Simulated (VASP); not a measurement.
# CoSi2 (Fm-3m) in VASP: further runs

Aim: see how the results for CoSi2 move with the level of theory and the settings. Levels: PBE, LDA. Tasks: relaxation of cell and atoms.

Everything below comes from runs of VASP 6.6.1. Logs are shortened: lines on timing, memory, paths and dates and some standing lists are left out, and cuts for length are marked.

## Step 1: The cell of the first run

The structure is cubic, space group Fm-3m (No. 225). Conventional cell: a = 5.377 Å, b = 5.377 Å, c = 5.377 Å, α = 90.00°, β = 90.00°, γ = 90.00°. Within 3.1 Å of Co (site symmetry m-3m) lie 8 Si at 2.33 Å. Within 3.1 Å of Si (site symmetry -43m) lie 4 Co at 2.33 Å and 6 Si at 2.69 Å.

## Step 2: Relaxation of cell and atoms, PBE, target pressure -1 GPa, at which the enthalpy is minimised

The input, INCAR:

```
  PREC = Accurate
  ENCUT = 600
  EDIFF = 1E-7
  ISMEAR = 0
  SIGMA = 0.1
  LREAL = False
  LASPH = True
  NELM = 80
  ALGO = Normal
  ISIF = 3
  LWAVE = False
  LCHARG = False
  GGA = PE
  IBRION = 2
  NSW = 70
  EDIFFG = -0.008
  PSTRESS = -10.0
```

The input, KPOINTS:

```
regular mesh
0
Gamma
  14 14 14
```

The input, POSCAR:

```
CoSi2
1.0
    0.0000000000      2.6887028375      2.6887028375
    2.6887028375      0.0000000000      2.6887028375
    2.6887028375      2.6887028375      0.0000000000
Co Si
1 2
Direct
    0.0000000000      0.0000000000      0.0000000000
    0.2500000000      0.2500000000      0.2500000000
    0.7500000000      0.7500000000      0.7500000000
```

Potentials or basis: VASP PAW PBE potentials, release 64 (Co, Si).

On the command line:

```bash
cat potpaw_PBE.64/Co/POTCAR potpaw_PBE.64/Si/POTCAR > POTCAR
mpirun -np 1 vasp_std > vasp.out
```

OUTCAR:

```text
PREC = Accurate
   ENCUT = 600
   EDIFF = 1E-7
   ISMEAR = 0
   LREAL = False
   LASPH = True
   NELM = 80
   ISIF = 3
   GGA = PE
   IBRION = 2
   NSW = 70
   EDIFFG = -0.008
   PSTRESS = -10.0

 ion  position               nearest neighbor table
   1  0.000  0.000  0.000-   2 2.33   3 2.33   3 2.33   3 2.33   3 2.33   2 2.33   2 2.33   2 2.33

   2  0.250  0.250  0.250-   1 2.33   1 2.33   1 2.33   1 2.33   3 2.69   3 2.69   3 2.69   3 2.69
                             3 2.69   3 2.69
   3  0.750  0.750  0.750-   1 2.33   1 2.33   1 2.33   1 2.33   2 2.69   2 2.69   2 2.69   2 2.69
                             2 2.69   2 2.69

  LATTYP: Found a face centered cubic cell.
 ALAT       =     5.3774056750

  Lattice vectors:

 A1 = (   0.0000000000,   2.6887028375,   2.6887028375)
 A2 = (   2.6887028375,   0.0000000000,   2.6887028375)
 A3 = (   2.6887028375,   2.6887028375,   0.0000000000)

Analysis of symmetry for initial positions (statically):
=====================================================================
 Subroutine PRICEL returns:
 Original cell was already a primitive cell.

 Routine SETGRP: Setting up the symmetry group for a
 face centered cubic supercell.

 Subroutine GETGRP returns: Found 48 space group operations
 (whereof 48 operations were pure point group operations)
 out of a pool of 48 trial point group operations.

The static configuration has the point symmetry O_h .

Analysis of symmetry for dynamics (positions and initial velocities):
=====================================================================
 Subroutine PRICEL returns:
 Original cell was already a primitive cell.

 Routine SETGRP: Setting up the symmetry group for a
 face centered cubic supercell.

 Subroutine GETGRP returns: Found 48 space group operations
 (whereof 48 operations were pure point group operations)
 out of a pool of 48 trial point group operations.

The dynamic configuration has the point symmetry O_h .

 Subroutine INISYM returns: Found 48 space group operations
 (whereof 48 operations are pure point group operations),
 and found     1 'primitive' translations

----------------------------------------------------------------------------------------

                                     Primitive cell

  volume of cell :      38.8739

  direct lattice vectors                    reciprocal lattice vectors
     0.000000000  2.688702838  2.688702838    -0.185963281  0.185963281  0.185963281
     2.688702838  0.000000000  2.688702838     0.185963281 -0.185963281  0.185963281
     2.688702838  2.688702838  0.000000000     0.185963281  0.185963281 -0.185963281

  length of vectors
     3.802400018  3.802400018  3.802400018     0.322097850  0.322097850  0.322097850

  position of ions in fractional coordinates (direct lattice)
     0.000000000  0.000000000  0.000000000
     0.250000000  0.250000000  0.250000000
     0.750000000  0.750000000  0.750000000

  ion indices of the primitive-cell ions
   primitive index   ion index
                 1           1
                 2           2
                 3           3

----------------------------------------------------------------------------------------

 KPOINTS: regular mesh

Automatic generation of k-mesh.
 Grid dimensions read from file:
 generate k-points for:   14   14   14

 Generating k-lattice:

  Cartesian coordinates                     Fractional coordinates (reciprocal lattice)
    -0.013283091  0.013283091  0.013283091     0.071428571  0.000000000  0.000000000
     0.013283091 -0.013283091  0.013283091     0.000000000  0.071428571  0.000000000
     0.013283091  0.013283091 -0.013283091     0.000000000  0.000000000  0.071428571

  Length of vectors
     0.023006989  0.023006989  0.023006989

  Shift w.r.t. Gamma in fractional coordinates (k-lattice)
     0.000000000  0.000000000  0.000000000

 Subroutine IBZKPT returns following result:
 ===========================================

 Found    104 irreducible k-points:

 Following reciprocal coordinates:
            Coordinates               Weight
  0.000000  0.000000  0.000000      1.000000
  0.071429  0.000000  0.000000      8.000000
  0.142857  0.000000  0.000000      8.000000
  0.214286  0.000000  0.000000      8.000000
  0.285714  0.000000  0.000000      8.000000
  0.357143  0.000000  0.000000      8.000000
[... 16 lines left out ...]
  0.214286  0.142857  0.000000     24.000000
  0.285714  0.142857  0.000000     24.000000
 [... further k-points ...]
   k-points           NKPTS =    104   k-points in BZ     NKDIM =    104   number of bands    NBANDS=     12
   number of dos      NEDOS =    301   number of ions     NIONS =      3
   total plane-waves  NPLWV =  27000
   dimension x,y,z NGX =    30 NGY =   30 NGZ =   30
   dimension x,y,z NGXF=    60 NGYF=   60 NGZF=   60
   ions per type =               1   2
   NGX,Y,Z   is equivalent  to a cutoff of  13.12, 13.12, 13.12 a.u.
   NGXF,Y,Z  is equivalent  to a cutoff of  26.23, 26.23, 26.23 a.u.
 SYSTEM =  unknown system
   PREC   = accura    normal or accurate (medium, high low for compatibility)
   ISTART =      0    job   : 0-new  1-cont  2-samecut
   ICHARG =      2    charge: 1-file 2-atom 10-const
   ISPIN  =      1    spin polarized calculation?
   LNONCOLLINEAR =      F non collinear calculations
   LSORBIT =      F    spin-orbit coupling
   LASPH  =      T    aspherical Exc in radial PAW
   ENCUT  =  600.0 eV  44.10 Ry    6.64 a.u.   7.59  7.59  7.59*2*pi/ulx,y,z
   NELM   =     80;   NELMIN=  2; NELMDL= -5     # of ELM steps
   EDIFF  = 0.1E-06   stopping-criterion for ELM
   LREAL  =      F    real-space projection
   EDIFFG = -.8E-02   stopping-criterion for IOM
   NSW    =     70    number of steps for IOM
   IBRION =      2    ionic relax: 0-MD 1-quasi-New 2-CG
   NFREE  =      1    steps in history (QN), initial steepest desc. (CG)
   ISIF   =      3    stress and relaxation
   ISYM   =      2    0-nonsym 1-usesym 2-fastsym
   POTIM  = 0.5000    time-step for ionic-motion
   TEBEG  =    0.0;   TEEND  =   0.0 temperature during run
   PSTRESS=  -10.0 pullay stress
   NELECT =      17.0000    total number of electrons
   NUPDOWN=      -1.0000    fix difference up-down
   EMIN   =  10.00;   EMAX   =-10.00  energy-range for DOS
   EFERMI =   0.00;   METHOD = LEGACY
   ISMEAR =     0;   SIGMA  =   0.10  broadening in eV -4-tet -1-fermi 0-gaus
   EFERMI_NEDOS =   21; number of points for ismear=-14 and -15
   IALGO  =     38    algorithm
   IMIX   =      4    mixing-type and parameters
     AMIX     =   0.40;   BMIX     =  1.00
     AMIX_MAG =   1.60;   BMIX_MAG =  1.00
  volume/ion in A,a.u.               =      12.96        87.44
  Fermi-wavevector in a.u.,A,eV,Ry     =   1.242620  2.348211 21.008816  1.544104
  Thomas-Fermi vector in A             =   2.376967
   LORBIT       =      0    0 simple, 1 ext, 2 COOP (PROOUT), +10 PAW based schemes
   GGA     = PE    functional components
   LHFCALC =     F    Hartree Fock is set to
   AEXX    =    0.0000 exact exchange contribution
   IVDW    =     0    specifies the selected vdW correction
   LEPSILON=     F    determine dielectric tensor
   LRPA    =     F    only Hartree local field effects (RPA)
 conjugate gradient relaxation of ions
 non-spin polarized calculation
 Gauss-broadening in eV      SIGMA  =   0.10
  energy-cutoff  :      600.00
  volume of cell :       38.87
 maximum number of plane-waves:      1317
   NGX = 15   NGY = 15   NGZ = 15

--------------------------------------- Ionic step        1  -------------------------------------------

 number of electron      17.0000005 magnetization

 Free energy of the ion-electron system (eV)
  ---------------------------------------------------
  ext. energy  EPLUGINS =         0.00000000
  ---------------------------------------------------
  free energy    TOTEN  =       -19.29496186 eV

  energy without entropy =      -19.28975733  energy(sigma->0) =      -19.29235960

 E-fermi :   9.9434     XC(G=0): -11.6912

 val. band max:        9.9398484752   @ k =   0.4286   0.2143   0.0714
 cond. band min:       9.9637569420   @ k =   0.3571   0.0714   0.0000
 fundamental gap:      0.0239084667
 Fermi energy:         9.9434137890

 k-point     1 :       0.0000    0.0000    0.0000
  band No.  band energies     occupation
      1      -3.0998      2.00000
      2       5.9082      2.00000
      3       5.9082      2.00000
      4       5.9082      2.00000
      5       8.0642      2.00000
      6       8.0642      2.00000
      7      10.5718      0.00000
      8      13.2928      0.00000
      9      13.2928      0.00000
     10      13.2928      0.00000
     11      13.3784      0.00000
     12      13.3784      0.00000

 k-point     2 :       0.0714    0.0000    0.0000
  band No.  band energies     occupation
      1      -3.0230      2.00000
      2       5.7098      2.00000
      3       5.9357      2.00000
      4       5.9357      2.00000
      5       8.0408      2.00000
      6       8.0408      2.00000
      7      10.6587      0.00000
      8      12.0949      0.00000
      9      12.6933      0.00000
     10      12.6933      0.00000
     11      13.9964      0.00000
     12      13.9965      0.00000
[... 399 lines left out ...]
  FREE ENERGIE OF THE ION-ELECTRON SYSTEM (eV)
  ---------------------------------------------------
  free  energy   TOTEN  =       -19.2974302196 eV

  energy  without entropy=      -19.2922667473  energy(sigma->0) =      -19.29484848

  enthalpy is  TOTEN    =       -19.5375862047 eV   P V=       -0.2401559851

--------------------------------------- Ionic step        3  -------------------------------------------

 number of electron      17.0000005 magnetization

 Free energy of the ion-electron system (eV)
  ---------------------------------------------------
  ext. energy  EPLUGINS =         0.00000000
  ---------------------------------------------------
  free energy    TOTEN  =       -19.29675738 eV

  energy without entropy =      -19.29157383  energy(sigma->0) =      -19.29416560

 E-fermi :  10.0126     XC(G=0): -11.7149

 val. band max:       10.0093478213   @ k =   0.4286   0.2143   0.0714
 cond. band min:      10.0315205772   @ k =   0.3571   0.0714   0.0000
 fundamental gap:      0.0221727559
 Fermi energy:        10.0125589901

 k-point     1 :       0.0000    0.0000    0.0000
  band No.  band energies     occupation
      1      -3.0707      2.00000
      2       5.9542      2.00000
      3       5.9542      2.00000
      4       5.9542      2.00000
      5       8.1165      2.00000
      6       8.1165      2.00000
      7      10.6908      0.00000
      8      13.3820      0.00000
      9      13.3820      0.00000
     10      13.3820      0.00000
     11      13.4489      0.00000
     12      13.4489      0.00000

 k-point     2 :       0.0714    0.0000    0.0000
  band No.  band energies     occupation
      1      -2.9936      2.00000
      2       5.7573      2.00000
      3       5.9819      2.00000
      4       5.9819      2.00000
      5       8.0930      2.00000
      6       8.0930      2.00000
      7      10.7727      0.00000
      8      12.1722      0.00000
      9      12.7717      0.00000
     10      12.7717      0.00000
     11      14.0798      0.00000
     12      14.0798      0.00000
[... 352 lines left out ...]
 POSITION                                       TOTAL-FORCE (eV/Angst)
 -----------------------------------------------------------------------------------
      0.00000      0.00000      0.00000         0.000000     -0.000000     -0.000000
      1.34205      1.34205      1.34205         0.000000      0.000000      0.000000
      4.02614      4.02614      4.02614        -0.000000     -0.000000     -0.000000
 -----------------------------------------------------------------------------------
    total drift:                                0.000000     -0.000000     -0.000000

  FREE ENERGIE OF THE ION-ELECTRON SYSTEM (eV)
  ---------------------------------------------------
  free  energy   TOTEN  =       -19.2967573823 eV

  energy  without entropy=      -19.2915738265  energy(sigma->0) =      -19.29416560

  enthalpy is  TOTEN    =       -19.5381439252 eV   P V=       -0.2413865429

 reached required accuracy - stopping structural energy minimisation
```

Run time: 62 s. Hardware: 1 thread of AMD EPYC 9R45 (Zen 5), shared host; peak memory 0.19 GiB.

What came out:

```
Free energy                                                : -19.2968 eV
Relaxed volume                                             : 12.89 Å³/atom
Relaxed cell                                               : a = 3.796 Å, b = 3.796 Å, c = 3.796 Å, α = 60.00°, β = 60.00°, γ = 60.00°
Space group after relaxing (to 0.1 Å)                      : Fm-3m (No. 225)
Energy change on relaxing (the run minimises the enthalpy) : -0.6 meV/atom
Ionic steps                                                : 3
Pressure after relaxing                                    : -1.0 GPa
Band gap on the k mesh                                     : zero (an odd number of electrons rules out a gap without spin polarisation)
```

The path:
```csv
step,energy change (eV),largest force (eV/Å),pressure (GPa),volume (Å³)
1,0.0000,0.0000,-1.87,38.87
2,-0.0025,0.0000,-0.08,38.48
3,-0.0018,0.0000,-1.02,38.67
```

Final structure:
```
Co Si
1.0
     0.00000    2.68409    2.68409
     2.68409    0.00000    2.68409
     2.68409    2.68409    0.00000
Co Si
1 2
Direct
  0.00000 0.00000 0.00000
  0.25000 0.25000 0.25000
  0.75000 0.75000 0.75000
```

Levels at points of the mesh, in eV from the Fermi level:
| k point | band 5 | band 6 | band 7 | band 8 | band 9 | band 10 | band 11 | band 12 |
| --- | --- | --- | --- | --- | --- | --- | --- | --- |
| (0.00, 0.00, 0.00) | -1.90 | -1.90 | 0.68 | 3.37 | 3.37 | 3.37 | 3.44 | 3.44 |
| (0.50, 0.00, 0.00) | -2.17 | -1.62 | -1.62 | -0.48 | -0.48 | 2.66 | 3.38 | 3.38 |
| (0.50, 0.50, 0.00) | -3.65 | -1.95 | -1.95 | -1.90 | -1.33 | 1.53 | 2.91 | 8.53 |

Caveat: the cell is relaxed towards a set pressure, so the run minimises the enthalpy, not the energy; the run has no spin polarisation. Spin polarisation is off, so any magnetic state and its effect on volume and gap are missing.

(Continued in part 2 of 2.)

The gap in the log of VASP goes by the Fermi energy; the results here count the filled bands.